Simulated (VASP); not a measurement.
A run of VASP 6.6.1 is set up as follows.

File INCAR:

```
  PREC = Accurate
  ENCUT = 500
  EDIFF = 1E-6
  ISMEAR = -1
  SIGMA = 0.1
  LREAL = F
  LASPH = T
  NELM = 120
  ALGO = Normal
  ISIF = 2
  LWAVE = F
  LCHARG = F
  GGA = CA
  NBANDS = 21
  GGA_COMPAT = F
```

File KPOINTS:

```
regular mesh
0
Gamma
  22 22 12
```

The input POSCAR:

```
Ru
1.0
    2.6775346358      0.0000000000      0.0000000000
   -1.3387673179      2.3188130141      0.0000000000
    0.0000000000      0.0000000000      4.2181251197
Ru
2
Direct
    0.3333333333      0.6666666667      0.2500000000
    0.6666666667      0.3333333333      0.7500000000
```

Potentials or basis: VASP PAW LDA potentials, release 64 (Ru_pv).

Launch:

```console
$ cat potpaw_LDA.64/Ru_pv/POTCAR > POTCAR
$ mpirun -np 1 vasp_std > vasp.out
```

Q: Predict the pressure.

A: 1.0 GPa.

Q: Estimate the band gap on the k mesh.

A: Zero (bands 14 and 15 overlap by 3.40 eV).

Stress tensor (GPa, compression positive):
```
0.64 0.00 0.00
0.00 0.64 0.00
0.00 0.00 1.69
```

Run time: the LDA single point behind this (2 atoms in its input) took 1.7 min of wall time on one MPI rank of virtual AMD Turin. The host was shared with other jobs.
